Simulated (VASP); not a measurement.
# InGa3P4 (P-43m) in VASP: further runs

The runs below take InGa3P4 through single point, with PBE, r2SCAN.

Program: VASP 6.6.1. These are calculated values, not measurements. Logs are shortened: lines on timing, memory, paths and dates and some standing lists are left out, and cuts for length are marked.

### Step 1. The cell of the first run

It takes space group P-43m (No. 215, cubic). Conventional cell: a = 5.730 Å, b = 5.730 Å, c = 5.730 Å, α = 90.00°, β = 90.00°, γ = 90.00°. Ga (site symmetry -42m) has 4 P at 2.45 Å within 3.2 Å. P (site symmetry 3m) has 3 Ga at 2.45 Å and 1 In at 2.58 Å within 3.2 Å. Within 3.4 Å of In (site symmetry -43m) lie 4 P at 2.58 Å.

### Step 2. Single point, PBE (23.52 Å³/atom)

Input file INCAR:

```
ALGO = Normal ; EDIFF = 1E-7
ENCUT = 520 ; GGA = PE
ISIF = 2 ; ISMEAR = 0
LASPH = T ; LCHARG = F
LREAL = F ; LWAVE = F
NBANDS = 46 ; NELM = 80
PREC = Accurate ; SIGMA = 0.01
```

Input file KPOINTS:

```
k-points
0
Gamma
  4 4 4
```

Input file POSCAR:

```
InGa3P4
1.0
    5.7304904879      0.0000000000      0.0000000000
    0.0000000000      5.7304904879      0.0000000000
    0.0000000000      0.0000000000      5.7304904879
Ga P In
3 4 1
Direct
    0.5000000000      0.0000000000      0.0000000000
    0.0000000000      0.5000000000      0.0000000000
    0.0000000000      0.0000000000      0.5000000000
    0.7600012713      0.2399987287      0.2399987287
    0.2399987287      0.7600012713      0.2399987287
    0.2399987287      0.2399987287      0.7600012713
    0.7600012713      0.7600012713      0.7600012713
    0.5000000000      0.5000000000      0.5000000000
```

Potentials or basis: VASP PAW PBE potentials, release 64 (Ga_d, P, In_d).

The run is started by

```console
$ cat potpaw_PBE.64/Ga_d/POTCAR potpaw_PBE.64/P/POTCAR potpaw_PBE.64/In_d/POTCAR > POTCAR
$ mpirun -np 1 vasp_std > vasp.out
```

OUTCAR:

```text
EDIFF = 1E-7
   ENCUT = 520
   GGA = PE
   ISIF = 2
   ISMEAR = 0
   LASPH = T
   LREAL = F
   NELM = 80
   PREC = Accurate

 ion  position               nearest neighbor table
   1  0.500  0.000  0.000-   4 2.45   5 2.45   6 2.45   7 2.45
   2  0.000  0.500  0.000-   4 2.45   5 2.45   6 2.45   7 2.45
   3  0.000  0.000  0.500-   4 2.45   5 2.45   6 2.45   7 2.45
   4  0.760  0.240  0.240-   1 2.45   2 2.45   3 2.45   8 2.58
   5  0.240  0.760  0.240-   1 2.45   2 2.45   3 2.45   8 2.58
   6  0.240  0.240  0.760-   1 2.45   2 2.45   3 2.45   8 2.58
   7  0.760  0.760  0.760-   1 2.45   2 2.45   3 2.45   8 2.58
   8  0.500  0.500  0.500-   4 2.58   5 2.58   6 2.58   7 2.58

  LATTYP: Found a simple cubic cell.
 ALAT       =     5.7304904879

  Lattice vectors:

 A1 = (   5.7304904879,   0.0000000000,   0.0000000000)
 A2 = (   0.0000000000,   5.7304904879,   0.0000000000)
 A3 = (   0.0000000000,   0.0000000000,   5.7304904879)

Analysis of symmetry for initial positions (statically):
=====================================================================
 Subroutine PRICEL returns:
 Original cell was already a primitive cell.

 Routine SETGRP: Setting up the symmetry group for a
 simple cubic supercell.

 Subroutine GETGRP returns: Found 24 space group operations
 (whereof 24 operations were pure point group operations)
 out of a pool of 48 trial point group operations.

The static configuration has the point symmetry T_d .

Analysis of symmetry for dynamics (positions and initial velocities):
=====================================================================
 Subroutine PRICEL returns:
 Original cell was already a primitive cell.

 Routine SETGRP: Setting up the symmetry group for a
 simple cubic supercell.

 Subroutine GETGRP returns: Found 24 space group operations
 (whereof 24 operations were pure point group operations)
 out of a pool of 48 trial point group operations.

The dynamic configuration has the point symmetry T_d .

 Subroutine INISYM returns: Found 24 space group operations
 (whereof 24 operations are pure point group operations),
 and found     1 'primitive' translations

----------------------------------------------------------------------------------------

                                     Primitive cell

  volume of cell :     188.1808

  direct lattice vectors                    reciprocal lattice vectors
     5.730490488  0.000000000  0.000000000     0.174505132  0.000000000  0.000000000
     0.000000000  5.730490488  0.000000000     0.000000000  0.174505132  0.000000000
     0.000000000  0.000000000  5.730490488     0.000000000  0.000000000  0.174505132

  length of vectors
     5.730490488  5.730490488  5.730490488     0.174505132  0.174505132  0.174505132

  position of ions in fractional coordinates (direct lattice)
     0.500000000  0.000000000  0.000000000
     0.000000000  0.500000000  0.000000000
     0.000000000  0.000000000  0.500000000
     0.760001271  0.239998729  0.239998729
     0.239998729  0.760001271  0.239998729
     0.239998729  0.239998729  0.760001271
     0.760001271  0.760001271  0.760001271
     0.500000000  0.500000000  0.500000000

  ion indices of the primitive-cell ions
   primitive index   ion index
                 1           1
                 2           2
                 3           3
                 4           4
                 5           5
                 6           6
                 7           7
                 8           8

----------------------------------------------------------------------------------------

 KPOINTS: k-points

Automatic generation of k-mesh.
 Grid dimensions read from file:
 generate k-points for:    4    4    4

 Generating k-lattice:

  Cartesian coordinates                     Fractional coordinates (reciprocal lattice)
     0.043626283  0.000000000  0.000000000     0.250000000  0.000000000  0.000000000
     0.000000000  0.043626283  0.000000000     0.000000000  0.250000000  0.000000000
     0.000000000  0.000000000  0.043626283     0.000000000  0.000000000  0.250000000

  Length of vectors
     0.043626283  0.043626283  0.043626283

  Shift w.r.t. Gamma in fractional coordinates (k-lattice)
     0.000000000  0.000000000  0.000000000

 Subroutine IBZKPT returns following result:
 ===========================================

 Found     10 irreducible k-points:

 Following reciprocal coordinates:
            Coordinates               Weight
  0.000000  0.000000  0.000000      1.000000
  0.250000  0.000000  0.000000      6.000000
  0.500000  0.000000  0.000000      3.000000
  0.250000  0.250000  0.000000     12.000000
  0.500000  0.250000  0.000000     12.000000
  0.500000  0.500000  0.000000      3.000000
  0.250000  0.250000  0.250000      8.000000
  0.500000  0.250000  0.250000     12.000000
  0.500000  0.500000  0.250000      6.000000
  0.500000  0.500000  0.500000      1.000000
   k-points           NKPTS =     10   k-points in BZ     NKDIM =     10   number of bands    NBANDS=     46
   number of dos      NEDOS =    301   number of ions     NIONS =      8
   total plane-waves  NPLWV = 110592
   dimension x,y,z NGX =    48 NGY =   48 NGZ =   48
   dimension x,y,z NGXF=    96 NGYF=   96 NGZF=   96
   ions per type =               3   4   1
   NGX,Y,Z   is equivalent  to a cutoff of  13.93, 13.93, 13.93 a.u.
   NGXF,Y,Z  is equivalent  to a cutoff of  27.85, 27.85, 27.85 a.u.
 SYSTEM =  unknown system
   PREC   = accura    normal or accurate (medium, high low for compatibility)
   ISTART =      0    job   : 0-new  1-cont  2-samecut
   ICHARG =      2    charge: 1-file 2-atom 10-const
   ISPIN  =      1    spin polarized calculation?
   LNONCOLLINEAR =      F non collinear calculations
   LSORBIT =      F    spin-orbit coupling
   LASPH  =      T    aspherical Exc in radial PAW
   ENCUT  =  520.0 eV  38.22 Ry    6.18 a.u.  10.65 10.65 10.65*2*pi/ulx,y,z
   NELM   =     80;   NELMIN=  2; NELMDL= -5     # of ELM steps
   EDIFF  = 0.1E-06   stopping-criterion for ELM
   LREAL  =      F    real-space projection
   EDIFFG = 0.1E-05   stopping-criterion for IOM
   NSW    =      0    number of steps for IOM
   IBRION =     -1    ionic relax: 0-MD 1-quasi-New 2-CG
   NFREE  =      0    steps in history (QN), initial steepest desc. (CG)
   ISIF   =      2    stress and relaxation
   ISYM   =      2    0-nonsym 1-usesym 2-fastsym
   POTIM  = 0.5000    time-step for ionic-motion
   TEBEG  =    0.0;   TEEND  =   0.0 temperature during run
   PSTRESS=    0.0 pullay stress
   NELECT =      72.0000    total number of electrons
   NUPDOWN=      -1.0000    fix difference up-down
   EMIN   =  10.00;   EMAX   =-10.00  energy-range for DOS
   EFERMI =   0.00;   METHOD = LEGACY
   ISMEAR =     0;   SIGMA  =   0.01  broadening in eV -4-tet -1-fermi 0-gaus
   EFERMI_NEDOS =   21; number of points for ismear=-14 and -15
   IALGO  =     38    algorithm
   IMIX   =      4    mixing-type and parameters
     AMIX     =   0.40;   BMIX     =  1.00
     AMIX_MAG =   1.60;   BMIX_MAG =  1.00
  volume/ion in A,a.u.               =      23.52       158.74
  Fermi-wavevector in a.u.,A,eV,Ry     =   1.188485  2.245912 19.218197  1.412498
  Thomas-Fermi vector in A             =   2.324614
   LORBIT       =      0    0 simple, 1 ext, 2 COOP (PROOUT), +10 PAW based schemes
   GGA     = PE    functional components
   LHFCALC =     F    Hartree Fock is set to
   AEXX    =    0.0000 exact exchange contribution
   IVDW    =     0    specifies the selected vdW correction
   LEPSILON=     F    determine dielectric tensor
   LRPA    =     F    only Hartree local field effects (RPA)
 non-spin polarized calculation
 Gauss-broadening in eV      SIGMA  =   0.01
  energy-cutoff  :      520.00
  volume of cell :      188.18
 maximum number of plane-waves:      5112
 NGX is ok and might be reduce to    48
   NGX = 21   NGY = 21   NGZ = 21

 number of electron      72.0000047 magnetization

 Free energy of the ion-electron system (eV)
  ---------------------------------------------------
  ext. energy  EPLUGINS =         0.00000000
  ---------------------------------------------------
  free energy    TOTEN  =       -35.48080160 eV

  energy without entropy =      -35.48080160  energy(sigma->0) =      -35.48080160

 E-fermi :   3.9946     XC(G=0):  -9.2743

 val. band max:        3.9154968661   @ k =   0.0000   0.0000   0.0000
 cond. band min:       4.5930939726   @ k =   0.0000   0.0000   0.0000
 fundamental gap:      0.6775971065
 Fermi energy:         3.9946091053

 k-point     1 :       0.0000    0.0000    0.0000
  band No.  band energies     occupation
      1     -10.6109      2.00000
      2     -10.6109      2.00000
      3     -10.6109      2.00000
      4     -10.5432      2.00000
      5     -10.5432      2.00000
      6     -10.5432      2.00000
[... 38 lines left out ...]
     45       7.8894      0.00000
     46       7.8894      0.00000

 k-point     2 :       0.2500    0.0000    0.0000
  band No.  band energies     occupation
      1     -10.6054      2.00000
      2     -10.6054      2.00000
      3     -10.6035      2.00000
      4     -10.5523      2.00000
      5     -10.5407      2.00000
      6     -10.5407      2.00000
[... 38 lines left out ...]
     45       8.6780      0.00000
     46       8.6780      0.00000

 k-point     3 :       0.5000    0.0000    0.0000
  band No.  band energies     occupation
      1     -10.5991      2.00000
      2     -10.5991      2.00000
      3     -10.5921      2.00000
      4     -10.5652      2.00000
      5     -10.5349      2.00000
      6     -10.5349      2.00000
[... 38 lines left out ...]
     45       9.4686      0.00000
     46       9.4686      0.00000

 k-point     4 :       0.2500    0.2500    0.0000
  band No.  band energies     occupation
      1     -10.6028      2.00000
      2     -10.6004      2.00000
      3     -10.5961      2.00000
      4     -10.5584      2.00000
      5     -10.5401      2.00000
      6     -10.5394      2.00000
[... 38 lines left out ...]
     45       8.4295      0.00000
     46       9.1491      0.00000

 k-point     5 :       0.5000    0.2500    0.0000
  band No.  band energies     occupation
      1     -10.5989      2.00000
      2     -10.5940      2.00000
      3     -10.5862      2.00000
      4     -10.5691      2.00000
      5     -10.5363      2.00000
      6     -10.5359      2.00000
[... 38 lines left out ...]
     45       9.1768      0.00000
     46       9.2492      0.00000

 k-point     6 :       0.5000    0.5000    0.0000
  band No.  band energies     occupation
      1     -10.5978      2.00000
      2     -10.5818      2.00000
      3     -10.5807      2.00000
      4     -10.5807      2.00000
      5     -10.5371      2.00000
      6     -10.5338      2.00000
[... 38 lines left out ...]
     45       9.3281      0.00000
     46       9.4649      0.00000

 k-point     7 :       0.2500    0.2500    0.2500
  band No.  band energies     occupation
      1     -10.6022      2.00000
      2     -10.5930      2.00000
      3     -10.5930      2.00000
      4     -10.5642      2.00000
      5     -10.5392      2.00000
      6     -10.5392      2.00000
[... 38 lines left out ...]
     45       8.6465      0.00000
     46       9.3872      0.00000

 k-point     8 :       0.5000    0.2500    0.2500
  band No.  band energies     occupation
      1     -10.5996      2.00000
      2     -10.5895      2.00000
      3     -10.5839      2.00000
      4     -10.5731      2.00000
      5     -10.5374      2.00000
      6     -10.5362      2.00000
[... 38 lines left out ...]
     45       9.3536      0.00000
     46       9.5462      0.00000

 k-point     9 :       0.5000    0.5000    0.2500
  band No.  band energies     occupation
      1     -10.5993      2.00000
      2     -10.5818      2.00000
      3     -10.5813      2.00000
      4     -10.5813      2.00000
      5     -10.5376      2.00000
      6     -10.5359      2.00000
[... 38 lines left out ...]
     45       8.8321      0.00000
     46       9.1116      0.00000

 k-point    10 :       0.5000    0.5000    0.5000
  band No.  band energies     occupation
      1     -10.6006      2.00000
      2     -10.5820      2.00000
      3     -10.5820      2.00000
      4     -10.5820      2.00000
      5     -10.5378      2.00000
      6     -10.5378      2.00000
[... 38 lines left out ...]
     45       8.7602      0.00000
     46       8.7647      0.00000

------------------------ aborting loop because EDIFF is reached ----------------------------------------

  FORCE on cell =-STRESS in cart. coord.  units (eV):
  Direction    XX          YY          ZZ          XY          YZ          ZX
  --------------------------------------------------------------------------------------
  -------------------------------------------------------------------------------------
  Total       -4.2954423     -4.2954423     -4.2954423     -0.0000000      0.0000000      0.0000000
  in kB      -36.5715260    -36.5715260    -36.5715260     -0.0000000      0.0000000      0.0000000
  external PRESSURE =     -36.5715260 kB  Pullay stress =       0.0000000 kB

 VOLUME and BASIS-vectors are now :
 -----------------------------------------------------------------------------
  energy-cutoff  :      520.00
  volume of cell :      188.18
      direct lattice vectors                 reciprocal lattice vectors
     5.730490488  0.000000000  0.000000000     0.174505132  0.000000000  0.000000000
     0.000000000  5.730490488  0.000000000     0.000000000  0.174505132  0.000000000
     0.000000000  0.000000000  5.730490488     0.000000000  0.000000000  0.174505132

 POSITION                                       TOTAL-FORCE (eV/Angst)
 -----------------------------------------------------------------------------------
      2.86525      0.00000      0.00000         0.000000     -0.000000     -0.000000
      0.00000      2.86525      0.00000         0.000000      0.000000     -0.000000
      0.00000      0.00000      2.86525         0.000000     -0.000000     -0.000000
      4.35518      1.37531      1.37531        -0.032006      0.032006      0.032006
      1.37531      4.35518      1.37531         0.032006     -0.032006      0.032006
      1.37531      1.37531      4.35518         0.032006      0.032006     -0.032006
      4.35518      4.35518      4.35518        -0.032006     -0.032006     -0.032006
      2.86525      2.86525      2.86525         0.000000     -0.000000      0.000000
 -----------------------------------------------------------------------------------
    total drift:                                0.000000      0.000000      0.000000

  FREE ENERGIE OF THE ION-ELECTRON SYSTEM (eV)
  ---------------------------------------------------
  free  energy   TOTEN  =       -35.4808015954 eV

  energy  without entropy=      -35.4808015954  energy(sigma->0) =      -35.48080160
```

Wall time 90 s (1 thread of Intel Xeon 6975P-C (Granite Rapids), shared host); peak memory 0.37 GiB.

Results:

```yaml
Free_energy: -35.4808 eV
Pressure: -3.7 GPa
Largest_force: 0.055 eV/Å
Band_gap_on_the_k_mesh: 0.68 eV
```

Forces on the atoms (eV/Å):
```
Ga   0.000  0.000  0.000
Ga   0.000  0.000  0.000
Ga   0.000  0.000  0.000
P   -0.032  0.032  0.032
P    0.032 -0.032  0.032
P    0.032  0.032 -0.032
P   -0.032 -0.032 -0.032
In   0.000  0.000  0.000
```

Levels at points of the mesh, in eV from the valence-band top:
```tsv
k point	band 34	band 35	band 36	band 37	band 38	band 39
(0.00, 0.00, 0.00)	0.00	0.00	0.00	0.68	1.86	1.86
(0.50, 0.00, 0.00)	-1.57	-1.21	-1.21	2.22	2.31	3.23
(0.50, 0.50, 0.00)	-1.02	-0.85	-0.85	2.62	2.62	3.15
(0.50, 0.50, 0.50)	-0.70	-0.70	-0.70	1.19	1.19	1.19
```

Caveat: the cell stands under tension; semilocal functionals underestimate gaps, and a narrow one can read as zero; spin-orbit coupling is left out, which moves the levels of the heavy elements.

(Part 1 of 2 ends here.)
